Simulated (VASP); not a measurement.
Here is a VASP 6.6.1 calculation.

INCAR

```
GGA = PE ; ISMEAR = 0
SIGMA = 0.03 ; LWAVE = F
LCHARG = F ; NBANDS = 30
PREC = Accurate ; LASPH = T
LREAL = F ; ALGO = Normal
EDIFF = 1E-6 ; NELM = 120
GGA_COMPAT = F ; ENCUT = 640
EFERMI = MIDGAP ; LMAXMIX = 4
```

Contents of KPOINTS:

```
Automatic mesh
0
Gamma
  12 12 12
  0 0 0
```

File KPOINTS_OPT:

```
path GXWKGLUWLK,UX
32
line-mode
reciprocal
 0.0000000000  0.0000000000  0.0000000000  G
 0.5000000000  0.0000000000  0.5000000000  X

 0.5000000000  0.0000000000  0.5000000000  X
 0.5000000000  0.2500000000  0.7500000000  W

 0.5000000000  0.2500000000  0.7500000000  W
 0.3750000000  0.3750000000  0.7500000000  K

 0.3750000000  0.3750000000  0.7500000000  K
 0.0000000000  0.0000000000  0.0000000000  G

 0.0000000000  0.0000000000  0.0000000000  G
 0.5000000000  0.5000000000  0.5000000000  L

 0.5000000000  0.5000000000  0.5000000000  L
 0.6250000000  0.2500000000  0.6250000000  U

 0.6250000000  0.2500000000  0.6250000000  U
 0.5000000000  0.2500000000  0.7500000000  W

 0.5000000000  0.2500000000  0.7500000000  W
 0.5000000000  0.5000000000  0.5000000000  L

 0.5000000000  0.5000000000  0.5000000000  L
 0.3750000000  0.3750000000  0.7500000000  K

 0.6250000000  0.2500000000  0.6250000000  U
 0.5000000000  0.0000000000  0.5000000000  X
```

The input POSCAR:

```
YN
1.0
    0.0000000000      2.4385000000      2.4385000000
    2.4385000000      0.0000000000      2.4385000000
    2.4385000000      2.4385000000      0.0000000000
Y N
1 1
Direct
    0.0000000000      0.0000000000      0.0000000000
    0.5000000000      0.5000000000      0.5000000000
```

Potentials or basis: VASP PAW PBE potentials, release 64 (Y_sv, N).

Command:

```bash
$ cat potpaw_PBE.64/Y_sv/POTCAR potpaw_PBE.64/N/POTCAR > POTCAR
$ mpirun -np 1 vasp_std > vasp.out
```

(1) What does it give for the pressure?

(2) What does it give for the band gap along the path?

Results:

(1) 2.6 GPa.

(2) 0.18 eV (least direct gap 0.56 eV).

The PBE band structure behind this (2 atoms in its input) took 2 min of wall time on one MPI rank of AMD EPYC 9R45 (Zen 5). The host was shared with other jobs, which can slow a run.
